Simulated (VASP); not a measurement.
# Zn (P6_3/mmc) in VASP: a series of runs

Runs on Zn. Level: PBE. Tasks: single point, relaxation of cell and atoms.

Program: VASP 6.6.1. These are calculated values, not measurements. Logs are shortened: lines on timing, memory, paths and dates and some standing lists are left out, and cuts for length are marked.

## Step 1: The cell of the first run

It takes space group P6_3/mmc (No. 194, hexagonal). The conventional cell has a = 2.633 Å, b = 2.633 Å, c = 5.107 Å, α = 90.00°, β = 90.00°, γ = 120.00°. Zn (site symmetry -6m2) has 12 Zn at 2.63 to 2.97 Å within 3.5 Å.

## Step 2: Single point, PBE

Contents of INCAR:

```
ALGO = Normal
EDIFF = 1E-7
ENCUT = 520
GGA = PE
ISIF = 2
ISMEAR = 0
LASPH = T
LCHARG = F
LREAL = F
LWAVE = F
NBANDS = 19
NELM = 60
PREC = Accurate
SIGMA = 0.1
```

Contents of KPOINTS:

```
k-points
0
Gamma
  18 18 8
```

Contents of POSCAR:

```
Zn
1.0
    2.6326919652      0.0000000000      0.0000000000
   -1.3163459826      2.2799781222      0.0000000000
    0.0000000000      0.0000000000      5.1071948915
Zn
2
Direct
    0.3333333333      0.6666666667      0.2500000000
    0.6666666667      0.3333333333      0.7500000000
```

Potentials or basis: VASP PAW PBE potentials, release 64 (Zn).

Launch:

```bash
> cat potpaw_PBE.64/Zn/POTCAR > POTCAR
> mpirun -np 1 vasp_std > vasp.out
```

OUTCAR:

```text
EDIFF = 1E-7
   ENCUT = 520
   GGA = PE
   ISIF = 2
   ISMEAR = 0
   LASPH = T
   LREAL = F
   NELM = 60
   PREC = Accurate

 ion  position               nearest neighbor table
   1  0.333  0.667  0.250-   2 2.97   2 2.97   2 2.97   2 2.97   2 2.97   2 2.97
   2  0.667  0.333  0.750-   1 2.97   1 2.97   1 2.97   1 2.97   1 2.97   1 2.97

  LATTYP: Found a hexagonal cell.
 ALAT       =     2.6326919652
 C/A-ratio  =     1.9399135786

  Lattice vectors:

 A1 = (   2.6326919652,   0.0000000000,   0.0000000000)
 A2 = (  -1.3163459826,   2.2799781222,   0.0000000000)
 A3 = (   0.0000000000,   0.0000000000,   5.1071948915)

Analysis of symmetry for initial positions (statically):
=====================================================================
 Subroutine PRICEL returns:
 Original cell was already a primitive cell.

 Routine SETGRP: Setting up the symmetry group for a
 hexagonal supercell.

 Subroutine GETGRP returns: Found 24 space group operations
 (whereof 12 operations were pure point group operations)
 out of a pool of 24 trial point group operations.

The static configuration has the point symmetry D_3d.
 The point group associated with its full space group is D_6h.

Analysis of symmetry for dynamics (positions and initial velocities):
=====================================================================
 Subroutine PRICEL returns:
 Original cell was already a primitive cell.

 Routine SETGRP: Setting up the symmetry group for a
 hexagonal supercell.

 Subroutine GETGRP returns: Found 24 space group operations
 (whereof 12 operations were pure point group operations)
 out of a pool of 24 trial point group operations.

The dynamic configuration has the point symmetry D_3d.
 The point group associated with its full space group is D_6h.

 Subroutine INISYM returns: Found 24 space group operations
 (whereof 12 operations are pure point group operations),
 and found     1 'primitive' translations

----------------------------------------------------------------------------------------

                                     Primitive cell

  volume of cell :      30.6558

  direct lattice vectors                    reciprocal lattice vectors
     2.632691965  0.000000000  0.000000000     0.379839348  0.219300350  0.000000000
    -1.316345983  2.279978122  0.000000000     0.000000000  0.438600700  0.000000000
     0.000000000  0.000000000  5.107194891     0.000000000  0.000000000  0.195802201

  length of vectors
     2.632691965  2.632691965  5.107194891     0.438600700  0.438600700  0.195802201

  position of ions in fractional coordinates (direct lattice)
     0.333333333  0.666666667  0.250000000
     0.666666667  0.333333333  0.750000000

  ion indices of the primitive-cell ions
   primitive index   ion index
                 1           1
                 2           2

----------------------------------------------------------------------------------------

 KPOINTS: k-points

Automatic generation of k-mesh.
 Grid dimensions read from file:
 generate k-points for:   18   18    8

 Generating k-lattice:

  Cartesian coordinates                     Fractional coordinates (reciprocal lattice)
     0.021102186  0.012183353  0.000000000     0.055555556  0.000000000  0.000000000
     0.000000000  0.024366706  0.000000000     0.000000000  0.055555556  0.000000000
     0.000000000  0.000000000  0.024475275     0.000000000  0.000000000  0.125000000

  Length of vectors
     0.024366706  0.024366706  0.024475275

  Shift w.r.t. Gamma in fractional coordinates (k-lattice)
     0.000000000  0.000000000  0.000000000

 Subroutine IBZKPT returns following result:
 ===========================================

 Found    185 irreducible k-points:

 Following reciprocal coordinates:
            Coordinates               Weight
  0.000000  0.000000  0.000000      1.000000
  0.055556  0.000000  0.000000      6.000000
  0.111111  0.000000  0.000000      6.000000
  0.166667  0.000000  0.000000      6.000000
  0.222222  0.000000  0.000000      6.000000
  0.277778  0.000000  0.000000      6.000000
[... 16 lines left out ...]
  0.333333  0.111111  0.000000     12.000000
  0.388889  0.111111  0.000000     12.000000
 [... further k-points ...]
   k-points           NKPTS =    185   k-points in BZ     NKDIM =    185   number of bands    NBANDS=     19
   number of dos      NEDOS =    301   number of ions     NIONS =      2
   total plane-waves  NPLWV =  16000
   dimension x,y,z NGX =    20 NGY =   20 NGZ =   40
   dimension x,y,z NGXF=    40 NGYF=   40 NGZF=   80
   ions per type =               2
   NGX,Y,Z   is equivalent  to a cutoff of  12.63, 12.63, 13.02 a.u.
   NGXF,Y,Z  is equivalent  to a cutoff of  25.26, 25.26, 26.04 a.u.
 SYSTEM =  unknown system
   PREC   = accura    normal or accurate (medium, high low for compatibility)
   ISTART =      0    job   : 0-new  1-cont  2-samecut
   ICHARG =      2    charge: 1-file 2-atom 10-const
   ISPIN  =      1    spin polarized calculation?
   LNONCOLLINEAR =      F non collinear calculations
   LSORBIT =      F    spin-orbit coupling
   LASPH  =      T    aspherical Exc in radial PAW
   ENCUT  =  520.0 eV  38.22 Ry    6.18 a.u.   4.90  4.90  9.50*2*pi/ulx,y,z
   NELM   =     60;   NELMIN=  2; NELMDL= -5     # of ELM steps
   EDIFF  = 0.1E-06   stopping-criterion for ELM
   LREAL  =      F    real-space projection
   EDIFFG = 0.1E-05   stopping-criterion for IOM
   NSW    =      0    number of steps for IOM
   IBRION =     -1    ionic relax: 0-MD 1-quasi-New 2-CG
   NFREE  =      0    steps in history (QN), initial steepest desc. (CG)
   ISIF   =      2    stress and relaxation
   ISYM   =      2    0-nonsym 1-usesym 2-fastsym
   POTIM  = 0.5000    time-step for ionic-motion
   TEBEG  =    0.0;   TEEND  =   0.0 temperature during run
   PSTRESS=    0.0 pullay stress
   NELECT =      24.0000    total number of electrons
   NUPDOWN=      -1.0000    fix difference up-down
   EMIN   =  10.00;   EMAX   =-10.00  energy-range for DOS
   EFERMI =   0.00;   METHOD = LEGACY
   ISMEAR =     0;   SIGMA  =   0.10  broadening in eV -4-tet -1-fermi 0-gaus
   EFERMI_NEDOS =   21; number of points for ismear=-14 and -15
   IALGO  =     38    algorithm
   IMIX   =      4    mixing-type and parameters
     AMIX     =   0.40;   BMIX     =  1.00
     AMIX_MAG =   1.60;   BMIX_MAG =  1.00
  volume/ion in A,a.u.               =      15.33       103.44
  Fermi-wavevector in a.u.,A,eV,Ry     =   1.508832  2.851279 30.974666  2.276574
  Thomas-Fermi vector in A             =   2.619234
   LORBIT       =      0    0 simple, 1 ext, 2 COOP (PROOUT), +10 PAW based schemes
   GGA     = PE    functional components
   LHFCALC =     F    Hartree Fock is set to
   AEXX    =    0.0000 exact exchange contribution
   IVDW    =     0    specifies the selected vdW correction
   LEPSILON=     F    determine dielectric tensor
   LRPA    =     F    only Hartree local field effects (RPA)
 non-spin polarized calculation
 Gauss-broadening in eV      SIGMA  =   0.10
  energy-cutoff  :      520.00
  volume of cell :       30.66
 maximum number of plane-waves:       849
 NGX is ok and might be reduce to    20

 number of electron      23.9999999 magnetization

 Free energy of the ion-electron system (eV)
  ---------------------------------------------------
  ext. energy  EPLUGINS =         0.00000000
  ---------------------------------------------------
  free energy    TOTEN  =        -2.22051953 eV

  energy without entropy =       -2.21899466  energy(sigma->0) =       -2.21975709

 E-fermi :   3.0463     XC(G=0): -11.4995

 val. band max:        3.0450694876   @ k =   0.0556   0.0556   0.2500
 cond. band min:       3.0557160332   @ k =   0.3333   0.1111   0.0000
 fundamental gap:      0.0106465456
 Fermi energy:         3.0462784416

 k-point     1 :       0.0000    0.0000    0.0000
  band No.  band energies     occupation
      1      -7.3030      2.00000
      2      -5.6284      2.00000
      3      -4.9143      2.00000
      4      -4.6413      2.00000
      5      -4.6413      2.00000
      6      -4.6020      2.00000
[... 11 lines left out ...]
     18      22.7955      0.00000
     19      22.8416      0.00000

 k-point     2 :       0.0556    0.0000    0.0000
  band No.  band energies     occupation
      1      -7.2085      2.00000
      2      -5.5837      2.00000
      3      -4.9025      2.00000
      4      -4.6526      2.00000
      5      -4.6186      2.00000
      6      -4.6132      2.00000
[... 11 lines left out ...]
     18      21.7731      0.00000
     19      23.6778      0.00000

 k-point     3 :       0.1111    0.0000    0.0000
  band No.  band energies     occupation
      1      -6.9288      2.00000
      2      -5.4616      2.00000
      3      -4.8724      2.00000
      4      -4.6803      2.00000
      5      -4.6374      2.00000
      6      -4.5526      2.00000
[... 11 lines left out ...]
     18      20.9124      0.00000
     19      22.1831      0.00000

 k-point     4 :       0.1667    0.0000    0.0000
  band No.  band energies     occupation
      1      -6.4797      2.00000
      2      -5.3033      2.00000
      3      -4.8402      2.00000
      4      -4.7123      2.00000
      5      -4.6290      2.00000
      6      -4.4821      2.00000
[... 11 lines left out ...]
     18      19.7424      0.00000
     19      20.5216      0.00000

 k-point     5 :       0.2222    0.0000    0.0000
  band No.  band energies     occupation
      1      -5.9192      2.00000
      2      -5.1947      2.00000
      3      -4.7955      2.00000
      4      -4.7092      2.00000
      5      -4.6643      2.00000
      6      -4.5195      2.00000
[... 11 lines left out ...]
     18      18.4794      0.00000
     19      19.1735      0.00000
[... 334 lines left out ...]
      2      -5.0816      2.00000
      3      -4.8373      2.00000
      4      -4.7416      2.00000
      5      -4.6916      2.00000
      6      -4.5340      2.00000
[... 11 lines left out ...]
     18      17.4388      0.00000
     19      18.2567      0.00000

 k-point    22 :       0.2778    0.1111    0.0000
  band No.  band energies     occupation
      1      -5.1877      2.00000
      2      -5.1203      2.00000
      3      -4.9449      2.00000
      4      -4.6148      2.00000
      5      -4.5910      2.00000
      6      -4.5042      2.00000
[... 11 lines left out ...]
     18      16.7961      0.00000
     19      18.1278      0.00000

 k-point    23 :       0.3333    0.1111    0.0000
  band No.  band energies     occupation
      1      -5.2408      2.00000
      2      -5.1603      2.00000
      3      -5.0212      2.00000
      4      -4.6350      2.00000
      5      -4.5289      2.00000
      6      -4.4417      2.00000
[... 11 lines left out ...]
     18      16.3120      0.00000
     19      17.8083      0.00000

 k-point    24 :       0.3889    0.1111    0.0000
  band No.  band energies     occupation
      1      -5.2831      2.00000
      2      -5.1938      2.00000
      3      -5.0662      2.00000
      4      -4.6627      2.00000
      5      -4.4754      2.00000
      6      -4.4728      2.00000
[... 11 lines left out ...]
     18      16.0120      0.00000
     19      17.5841      0.00000

 [... further k-points ...]

------------------------ aborting loop because EDIFF is reached ----------------------------------------

  FORCE on cell =-STRESS in cart. coord.  units (eV):
  Direction    XX          YY          ZZ          XY          YZ          ZX
  --------------------------------------------------------------------------------------
  -------------------------------------------------------------------------------------
  Total        0.0879284      0.0879284      0.0396839      0.0000000     -0.0000000      0.0000000
  in kB        4.5954362      4.5954362      2.0740138      0.0000000     -0.0000000      0.0000000
  external PRESSURE =       3.7549621 kB  Pullay stress =       0.0000000 kB

 VOLUME and BASIS-vectors are now :
 -----------------------------------------------------------------------------
  energy-cutoff  :      520.00
  volume of cell :       30.66
      direct lattice vectors                 reciprocal lattice vectors
     2.632691965  0.000000000  0.000000000     0.379839348  0.219300350  0.000000000
    -1.316345983  2.279978122  0.000000000     0.000000000  0.438600700  0.000000000
     0.000000000  0.000000000  5.107194891     0.000000000  0.000000000  0.195802201

 POSITION                                       TOTAL-FORCE (eV/Angst)
 -----------------------------------------------------------------------------------
     -0.00000      1.51999      1.27680         0.000000      0.000000      0.000000
      1.31635      0.75999      3.83040        -0.000000      0.000000      0.000000
 -----------------------------------------------------------------------------------
    total drift:                               -0.000000      0.000000      0.000000

  FREE ENERGIE OF THE ION-ELECTRON SYSTEM (eV)
  ---------------------------------------------------
  free  energy   TOTEN  =        -2.2205195264 eV

  energy  without entropy=       -2.2189946553  energy(sigma->0) =       -2.21975709
```

Wall time 36 s (1 thread of Intel Xeon 6975P-C (Granite Rapids), shared host); peak memory 0.21 GiB.

Results:

```yaml
Free_energy: -2.2205 eV
Pressure: 0.4 GPa
Band_gap_on_the_k_mesh: zero (bands 12 and 13 overlap by 5.29 eV)
```

Stress tensor (GPa, compression positive):
```
0.46 0.00 0.00
0.00 0.46 0.00
0.00 0.00 0.21
```

[end of part 1 of 2]

The gap in the log of VASP goes by the Fermi energy; the results here count the filled bands.